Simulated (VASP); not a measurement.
# La8Ga7O24 (a cell with a defect) in VASP: single point with PBEsol

Aim: the single point of La8Ga7O24 (a cell with a defect) with PBEsol.

Everything below comes from runs of VASP 6.6.1. Logs are shortened: lines on timing, memory, paths and dates and some standing lists are left out, and cuts for length are marked.

### 1 The cell of the first run

The cell holds a defect, 39 atoms: a = 7.729 Å, b = 7.729 Å, c = 7.729 Å, α = 90.00°, β = 90.00°, γ = 90.00°.

### 2 Single point, PBEsol

The input, INCAR:

```
PREC     = Accurate       # precision mode
ENCUT    = 520            # plane-wave cutoff, eV
EDIFF    = 1E-6           # SCF threshold, eV
ISMEAR   = -1             # smearing method
SIGMA    = 0.05           # smearing width, eV
LREAL    = Auto         
LASPH    = True           # aspherical terms in the spheres
NELM     = 60             # most SCF steps
ALGO     = Normal         # electronic algorithm
ISIF     = 2              # what is computed and relaxed
LWAVE    = False          # write WAVECAR
LCHARG   = True           # write CHGCAR
GGA      = PS             # functional
LELF     = True           # ELF
LVHAR    = True         
NELECT   = 324.0        
ISYM     = 0            
NBANDS   = 186            # bands
```

The input, KPOINTS:

```
Automatic mesh
0
Gamma
  1 1 1
  0.25 0.25 0.25
```

The input, POSCAR:

```
La8Ga7O24
1.0
    7.7293080000      0.0000000000      0.0000000000
    0.0000000000      7.7293080000      0.0000000000
    0.0000000000      0.0000000000      7.7293080000
La Ga O
8 7 24
Direct
    0.0212800000      0.9902730000      0.0043720000
    0.9956880000      0.0291630000      0.4906130000
    0.0325620000      0.4785460000      0.0113680000
    0.9829810000      0.5092890000      0.4987560000
    0.5168010000      0.9914680000      0.0012000000
    0.4673180000      0.0221610000      0.4885950000
    0.5041290000      0.4716440000      0.0092630000
    0.4785160000      0.5104090000      0.4955440000
    0.2499140000      0.2503440000      0.7499450000
    0.2499270000      0.7503720000      0.2500020000
    0.2498930000      0.7503340000      0.7499710000
    0.7499000000      0.2503880000      0.2499420000
    0.7499110000      0.2503780000      0.7499690000
    0.7499200000      0.7503770000      0.2499920000
    0.7499040000      0.7503880000      0.7499720000
    0.2172320000      0.2237660000      0.9889400000
    0.2825980000      0.2768620000      0.5109450000
    0.2842240000      0.7917030000      0.9981160000
    0.2156200000      0.7089390000      0.5018380000
    0.7855350000      0.2910440000      0.9978260000
    0.7142580000      0.2097290000      0.5020800000
    0.6963530000      0.7188350000      0.9997290000
    0.8034480000      0.7819810000      0.5002180000
    0.9883100000      0.2808130000      0.2864030000
    0.9968450000      0.2823990000      0.7091670000
    0.9973600000      0.7150950000      0.2078870000
    0.0000960000      0.7132050000      0.7973380000
    0.5114780000      0.2199830000      0.2134810000
    0.5029630000      0.2183530000      0.7906810000
    0.5024850000      0.7856390000      0.2920850000
    0.4996960000      0.7874830000      0.7026380000
    0.2168690000      0.9883630000      0.2836630000
    0.2143620000      0.9968720000      0.7127120000
    0.2830400000      0.5123800000      0.2163010000
    0.2854210000      0.5037990000      0.7872150000
    0.7829130000      0.9980460000      0.2096440000
    0.7856690000      0.9998500000      0.7937470000
    0.7168730000      0.5027240000      0.2902750000
    0.7141450000      0.5009110000      0.7061820000
```

Potentials or basis: VASP PAW PBE potentials, release 64 (La, Ga_d, O).

The run is started by

```
cat potpaw_PBE.64/La/POTCAR potpaw_PBE.64/Ga_d/POTCAR potpaw_PBE.64/O/POTCAR > POTCAR
mpirun -np 1 vasp_std > vasp.out
```

OUTCAR:

```text
PREC = Accurate
   ENCUT = 520
   EDIFF = 1E-6
   ISMEAR = -1
   LREAL = Auto
   LASPH = True
   NELM = 60
   ISIF = 2
   GGA = PS
   NELECT = 324.0
   ISYM = 0

 ion  position               nearest neighbor table
   1  0.021  0.990  0.004-  16 2.36  36 2.43  37 2.44  18 2.55  32 2.64  26 2.65  27 2.68  33 2.70
                            10 3.19  11 3.23
   2  0.996  0.029  0.491-  32 2.36  23 2.42  33 2.42  24 2.51  25 2.59  21 2.59  36 2.73  12 3.16
                            13 3.25   9 3.29   6 3.65
   3  0.033  0.479  0.011-  26 2.39  20 2.40  16 2.44  27 2.47  34 2.52  35 2.62  24 2.64  25 2.80
                             9 3.16  10 3.26   7 3.65
   4  0.983  0.509  0.499-  19 2.37  25 2.39  24 2.41  23 2.52  38 2.61  39 2.63  26 2.76  27 2.80
                            14 3.23  15 3.24
   5  0.517  0.991  0.001-  18 2.37  29 2.39  28 2.41  22 2.52  36 2.61  37 2.63  30 2.76  31 2.80
                            14 3.23  15 3.24
   6  0.467  0.022  0.489-  30 2.39  21 2.40  17 2.44  31 2.47  32 2.51  33 2.62  28 2.64  29 2.80
                             9 3.16  10 3.26   2 3.65
   7  0.504  0.472  0.009-  34 2.36  22 2.42  35 2.42  28 2.51  29 2.59  20 2.59  38 2.73  12 3.16
                            13 3.25   9 3.29   3 3.65
   8  0.479  0.510  0.496-  17 2.36  38 2.43  39 2.44  19 2.55  34 2.63  30 2.65  31 2.68  35 2.70
                            10 3.19  11 3.23
   9  0.250  0.250  0.750-  17 1.88  16 1.88  29 2.00  25 2.00  35 2.00  33 2.00   6 3.16   3 3.16
                             2 3.29   7 3.29
  10  0.250  0.750  0.250-  32 1.88  34 1.88  19 1.99  18 1.99  30 2.00  26 2.00   8 3.19   1 3.19
                             6 3.26   3 3.26
  11  0.250  0.750  0.750-  35 1.95  33 1.95  19 1.96  18 1.96  27 1.99  31 1.99   1 3.23   8 3.23

  12  0.750  0.250  0.250-  24 1.88  28 1.88  36 1.99  38 1.99  20 1.99  21 1.99   2 3.16   7 3.16

  13  0.750  0.250  0.750-  29 1.95  25 1.95  20 1.96  21 1.96  37 1.99  39 1.99   7 3.25   2 3.25

  14  0.750  0.750  0.250-  38 1.96  36 1.96  30 1.96  26 1.96  23 1.99  22 1.99   4 3.23   5 3.23

  15  0.750  0.750  0.750-  37 1.98  39 1.98  31 1.99  27 1.99  22 1.99  23 1.99   4 3.24   5 3.24

  16  0.217  0.224  0.989-   9 1.88   1 2.36   3 2.44
  17  0.283  0.277  0.511-   9 1.88   8 2.36   6 2.44
  18  0.284  0.792  0.998-  11 1.96  10 1.99   5 2.37   1 2.55
  19  0.216  0.709  0.502-  11 1.96  10 1.99   4 2.37   8 2.55
  20  0.786  0.291  0.998-  13 1.96  12 1.99   3 2.40   7 2.59
  21  0.714  0.210  0.502-  13 1.96  12 1.99   6 2.40   2 2.59
  22  0.696  0.719  1.000-  15 1.99  14 1.99   7 2.42   5 2.52
  23  0.803  0.782  0.500-  15 1.99  14 1.99   2 2.42   4 2.52
  24  0.988  0.281  0.286-  12 1.88   4 2.41   2 2.51   3 2.64
  25  0.997  0.282  0.709-  13 1.95   9 2.00   4 2.39   2 2.59   3 2.80
  26  0.997  0.715  0.208-  14 1.96  10 2.00   3 2.39   1 2.65   4 2.76
  27  0.000  0.713  0.797-  11 1.99  15 1.99   3 2.47   1 2.68   4 2.80
  28  0.511  0.220  0.213-  12 1.88   5 2.41   7 2.51   6 2.64
  29  0.503  0.218  0.791-  13 1.95   9 2.00   5 2.39   7 2.59   6 2.80
  30  0.502  0.786  0.292-  14 1.96  10 2.00   6 2.39   8 2.65   5 2.76
  31  0.500  0.787  0.703-  11 1.99  15 1.99   6 2.47   8 2.68   5 2.80
  32  0.217  0.988  0.284-  10 1.88   2 2.36   6 2.51   1 2.64
  33  0.214  0.997  0.713-  11 1.95   9 2.00   2 2.42   6 2.62   1 2.70
  34  0.283  0.512  0.216-  10 1.88   7 2.36   3 2.52   8 2.63
  35  0.285  0.504  0.787-  11 1.95   9 2.00   7 2.42   3 2.62   8 2.70
  36  0.783  0.998  0.210-  14 1.96  12 1.99   1 2.43   5 2.61   2 2.73
  37  0.786  1.000  0.794-  15 1.98  13 1.99   1 2.44   5 2.63
  38  0.717  0.503  0.290-  14 1.96  12 1.99   8 2.43   4 2.61   7 2.73
  39  0.714  0.501  0.706-  15 1.98  13 1.99   8 2.44   4 2.63

IMPORTANT INFORMATION: All symmetrisations will be switched off!
NOSYMM: (Re-)initialisation of all symmetry stuff for point group C_1.

----------------------------------------------------------------------------------------

                                     Primitive cell

  volume of cell :     461.7659

  direct lattice vectors                    reciprocal lattice vectors
     7.729308000  0.000000000  0.000000000     0.129377688  0.000000000  0.000000000
     0.000000000  7.729308000  0.000000000     0.000000000  0.129377688  0.000000000
     0.000000000  0.000000000  7.729308000     0.000000000  0.000000000  0.129377688

  length of vectors
     7.729308000  7.729308000  7.729308000     0.129377688  0.129377688  0.129377688

  position of ions in fractional coordinates (direct lattice)
     0.021280000  0.990273000  0.004372000
     0.995688000  0.029163000  0.490613000
     0.032562000  0.478546000  0.011368000
     0.982981000  0.509289000  0.498756000
     0.516801000  0.991468000  0.001200000
     0.467318000  0.022161000  0.488595000
[... 31 lines left out ...]
     0.716873000  0.502724000  0.290275000
     0.714145000  0.500911000  0.706182000

  ion indices of the primitive-cell ions
   primitive index   ion index
                 1           1
                 2           2
                 3           3
                 4           4
                 5           5
                 6           6
[... 31 lines left out ...]
                38          38
                39          39

----------------------------------------------------------------------------------------

 KPOINTS: Automatic mesh

Automatic generation of k-mesh.
 Grid dimensions read from file:
 generate k-points for:    1    1    1

 Generating k-lattice:

  Cartesian coordinates                     Fractional coordinates (reciprocal lattice)
     0.129377688  0.000000000  0.000000000     1.000000000  0.000000000  0.000000000
     0.000000000  0.129377688  0.000000000     0.000000000  1.000000000  0.000000000
     0.000000000  0.000000000  0.129377688     0.000000000  0.000000000  1.000000000

  Length of vectors
     0.129377688  0.129377688  0.129377688

  Shift w.r.t. Gamma in fractional coordinates (k-lattice)
     0.250000000  0.250000000  0.250000000

 Subroutine IBZKPT returns following result:
 ===========================================

 Found      4 irreducible k-points:

 Following reciprocal coordinates:
            Coordinates               Weight
  0.250000  0.250000  0.250000      2.000000
 -0.250000  0.250000  0.250000      2.000000
 -0.250000 -0.250000  0.250000      2.000000
  0.250000 -0.250000  0.250000      2.000000
   k-points           NKPTS =      4   k-points in BZ     NKDIM =      4   number of bands    NBANDS=    186
   number of dos      NEDOS =    301   number of ions     NIONS =     39
   total plane-waves  NPLWV = 216000
   dimension x,y,z NGX =    60 NGY =   60 NGZ =   60
   dimension x,y,z NGXF=   120 NGYF=  120 NGZF=  120
   ions per type =               8   7  24
   NGX,Y,Z   is equivalent  to a cutoff of  12.91, 12.91, 12.91 a.u.
   NGXF,Y,Z  is equivalent  to a cutoff of  25.81, 25.81, 25.81 a.u.
 SYSTEM =  unknown system
   PREC   = accura    normal or accurate (medium, high low for compatibility)
   ISTART =      0    job   : 0-new  1-cont  2-samecut
   ICHARG =      2    charge: 1-file 2-atom 10-const
   ISPIN  =      1    spin polarized calculation?
   LNONCOLLINEAR =      F non collinear calculations
   LSORBIT =      F    spin-orbit coupling
   LASPH  =      T    aspherical Exc in radial PAW
   ENCUT  =  520.0 eV  38.22 Ry    6.18 a.u.  14.37 14.37 14.37*2*pi/ulx,y,z
   NELM   =     60;   NELMIN=  2; NELMDL= -5     # of ELM steps
   EDIFF  = 0.1E-05   stopping-criterion for ELM
   LREAL  =      T    real-space projection
   EDIFFG = 0.1E-04   stopping-criterion for IOM
   NSW    =      0    number of steps for IOM
   IBRION =     -1    ionic relax: 0-MD 1-quasi-New 2-CG
   NFREE  =      0    steps in history (QN), initial steepest desc. (CG)
   ISIF   =      2    stress and relaxation
   ISYM   =      0    0-nonsym 1-usesym 2-fastsym
   POTIM  = 0.5000    time-step for ionic-motion
   TEBEG  =    0.0;   TEEND  =   0.0 temperature during run
   PSTRESS=    0.0 pullay stress
   NELECT =     324.0000    total number of electrons
   NUPDOWN=      -1.0000    fix difference up-down
   EMIN   =  10.00;   EMAX   =-10.00  energy-range for DOS
   EFERMI =   0.00;   METHOD = LEGACY
   ISMEAR =    -1;   SIGMA  =   0.05  broadening in eV -4-tet -1-fermi 0-gaus
   EFERMI_NEDOS =   21; number of points for ismear=-14 and -15
   IALGO  =     38    algorithm
   IMIX   =      4    mixing-type and parameters
     AMIX     =   0.40;   BMIX     =  1.00
     AMIX_MAG =   1.60;   BMIX_MAG =  1.00
  volume/ion in A,a.u.               =      11.84        79.90
  Fermi-wavevector in a.u.,A,eV,Ry     =   1.454731  2.749042 28.793206  2.116241
  Thomas-Fermi vector in A             =   2.571847
   LORBIT       =      0    0 simple, 1 ext, 2 COOP (PROOUT), +10 PAW based schemes
   GGA     = PS    functional components
   LHFCALC =     F    Hartree Fock is set to
   AEXX    =    0.0000 exact exchange contribution
   IVDW    =     0    specifies the selected vdW correction
   LEPSILON=     F    determine dielectric tensor
   LRPA    =     F    only Hartree local field effects (RPA)
 non-spin polarized calculation
  energy-cutoff  :      520.00
  volume of cell :      461.77
 maximum number of plane-waves:     12452
 NGX is ok and might be reduce to    60
   NGX = 29   NGY = 29   NGZ = 29

 number of electron     323.9999982 magnetization

 Free energy of the ion-electron system (eV)
  ---------------------------------------------------
  ext. energy  EPLUGINS =         0.00000000
  ---------------------------------------------------
  free energy    TOTEN  =      -286.77434225 eV

  energy without entropy =     -286.59127897  energy(sigma->0) =     -286.68281061

 E-fermi :   6.3813     XC(G=0): -11.9812

 val. band max:        6.3744944852   @ k =  -0.2500  -0.2500   0.2500
 cond. band min:       6.4033547298   @ k =   0.2500  -0.2500   0.2500
 fundamental gap:      0.0288602446
 Fermi energy:         6.3812641051

 k-point     1 :       0.2500    0.2500    0.2500
  band No.  band energies     occupation
      1     -23.4557      2.00000
      2     -23.4197      2.00000
      3     -23.3966      2.00000
      4     -23.3657      2.00000
      5     -23.3474      2.00000
      6     -23.3278      2.00000
[... 697 lines left out ...]
    173      11.4775      0.00000
    174      11.4869      0.00000
 [bands above 174 left out]

------------------------ aborting loop because EDIFF is reached ----------------------------------------

  FORCE on cell =-STRESS in cart. coord.  units (eV):
  Direction    XX          YY          ZZ          XY          YZ          ZX
  --------------------------------------------------------------------------------------
  -------------------------------------------------------------------------------------
  Total       22.4807774     22.6610148     21.5682766      0.2969619      0.8380097     -0.8388964
  in kB       78.0009814     78.6263467     74.8349008      1.0303611      2.9076208     -2.9106974
  external PRESSURE =      77.1540763 kB  Pullay stress =       0.0000000 kB

 VOLUME and BASIS-vectors are now :
 -----------------------------------------------------------------------------
  energy-cutoff  :      520.00
  volume of cell :      461.77
      direct lattice vectors                 reciprocal lattice vectors
     7.729308000  0.000000000  0.000000000     0.129377688  0.000000000  0.000000000
     0.000000000  7.729308000  0.000000000     0.000000000  0.129377688  0.000000000
     0.000000000  0.000000000  7.729308000     0.000000000  0.000000000  0.129377688

 POSITION                                       TOTAL-FORCE (eV/Angst)
 -----------------------------------------------------------------------------------
      0.16448      7.65413      0.03379        -0.039992      0.030394      0.049565
      7.69598      0.22541      3.79210        -0.086088     -0.046028     -0.071724
      0.25168      3.69883      0.08787        -0.059605     -0.061148      0.132796
      7.59776      3.93645      3.85504         0.011143     -0.047079     -0.181690
      3.99451      7.66336      0.00928        -0.012523      0.047058      0.180231
      3.61204      0.17129      3.77650         0.059024      0.059451     -0.132148
[... 31 lines left out ...]
      5.54093      3.88571      2.24362        -0.088287      0.102775      0.026508
      5.51985      3.87170      5.45830         0.022250      0.030729     -0.019855
 -----------------------------------------------------------------------------------
    total drift:                                0.000000      0.014375     -0.004355

  FREE ENERGIE OF THE ION-ELECTRON SYSTEM (eV)
  ---------------------------------------------------
  free  energy   TOTEN  =      -286.7743422486 eV

  energy  without entropy=     -286.5912789717  energy(sigma->0) =     -286.68281061
```

Wall time 18 min (1 thread of AMD EPYC 9R45 (Zen 5), shared host); peak memory 0.61 GiB.

Results:

| Quantity | Value |
| --- | --- |
| Free energy | -286.7743 eV |
| Largest force | 0.188 eV/Å |

Forces on the atoms (eV/Å):
```
La  -0.040  0.030  0.050
La  -0.086 -0.046 -0.072
La  -0.060 -0.061  0.133
La   0.011 -0.047 -0.182
La  -0.013  0.047  0.180
La   0.059  0.059 -0.132
La   0.088  0.045  0.073
La   0.042 -0.032 -0.049
Ga  -0.001  0.001  0.002
Ga  -0.001  0.003 -0.001
Ga   0.000  0.005 -0.001
Ga  -0.001  0.002  0.001
Ga  -0.001  0.002 -0.001
Ga   0.000  0.003 -0.002
Ga   0.000  0.001  0.000
O   -0.013 -0.048 -0.005
O    0.011  0.049  0.004
O   -0.048  0.049 -0.068
O    0.049 -0.047  0.069
O   -0.025  0.053 -0.066
O    0.025 -0.053  0.067
O   -0.037 -0.019  0.017
O    0.037  0.018 -0.018
O   -0.021  0.012  0.072
O   -0.022 -0.004  0.050
O   -0.015  0.056  0.010
O   -0.011 -0.016  0.015
O    0.022 -0.014 -0.073
O    0.023  0.000 -0.048
O    0.015 -0.058 -0.009
O    0.012  0.017 -0.018
O   -0.035  0.084 -0.030
O    0.021  0.087 -0.052
O    0.033 -0.086  0.029
O   -0.020 -0.089  0.051
O    0.090 -0.107 -0.025
O   -0.023 -0.032  0.021
O   -0.088  0.103  0.027
O    0.022  0.031 -0.020
```

Caveat: the cell carries a net charge on a neutralising background, which shifts energy and pressure; the cell is charged against a uniform background, so pressure and absolute levels hang on convention; the PAW data sets were made with another functional, which shifts forces and pressure a little; spin-orbit coupling is left out, which moves the levels of the heavy elements.
